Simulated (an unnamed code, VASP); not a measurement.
**ZrC in VASP and in the unnamed code**

INCAR

```
SYSTEM = ZrC
  PREC = Accurate
  ENCUT = 600
  EDIFF = 1E-6
  ISMEAR = 0
  SIGMA = 0.1
  LREAL = .False.
  LASPH = .True.
  NELM = 120
  ALGO = Normal
  ISIF = 2
  LWAVE = .False.
  LCHARG = .False.
  GGA = PE
  NBANDS = 15
  GGA_COMPAT = .False.
```

Contents of KPOINTS:

```
regular mesh
0
Gamma
  8 8 8
  0 0 0
```

The input POSCAR:

```
ZrC
1.0
    0.0000000000      2.3502110000      2.3502110000
    2.3502110000      0.0000000000      2.3502110000
    2.3502110000      2.3502110000      0.0000000000
Zr C
1 1
Direct
    0.5000000000      0.5000000000      0.5000000000
    0.0000000000      0.0000000000      0.0000000000
```

Input for the unnamed code:

```yaml
crystal:
  lattice:
    - [0.0, 2.350211, 2.350211]
    - [2.350211, 0.0, 2.350211]
    - [2.350211, 2.350211, 0.0]
  atoms:
    - { symbol: Zr, position: [0.5, 0.5, 0.5] }
    - { symbol: C, position: [0.0, 0.0, 0.0] }
basis:
  ecutwfc: 420
kpoints:
  mp_grid: { grid: [8, 8, 8] }
hamiltonian:
  xc: pbe
  pseudopotentials: { kind: paw }
scf:
  occupations: { method: gaussian, width: 0.1 }
output:
  forces: true
  stress: true
  eigenvalues: true
```

Alike in both runs: task single point; functional PBE; k mesh 8 × 8 × 8; occupations gaussian, width 0.1 eV; no spin polarisation.

|  | VASP | unnamed code |
| --- | --- | --- |
| version | VASP 6.6.1 | unnamed code |
| potentials or method | VASP PAW PBE potentials, release 64 (Zr_sv, C) | scalar-relativistic, plane waves, PAW |
| plane-wave cutoff (eV) | 600 | 420 |
| valence electrons in the cell | 16 | 16 |

```csv
,VASP,unnamed code,unnamed code less VASP
gap on the k mesh at the Fermi level (eV),none,none,-
pressure (GPa),1.3,1.2,-0.17
```

A gap of «none» marks a metal or a gap that the smearing closes.

Run times:

- unnamed code: 1.3 s of wall time on 1 thread of an Arm Neoverse N1, started by `dft run input.yaml --threads 1 --pin off --max-ram 3072MiB --backend cpu --events-out ev --progress --plain --runs-dir out`.

Each run was timed once on a shared host, so it is rough. A run may also have computed things that aren't shown. The unnamed code was a development build. These times show the scale of the cost.
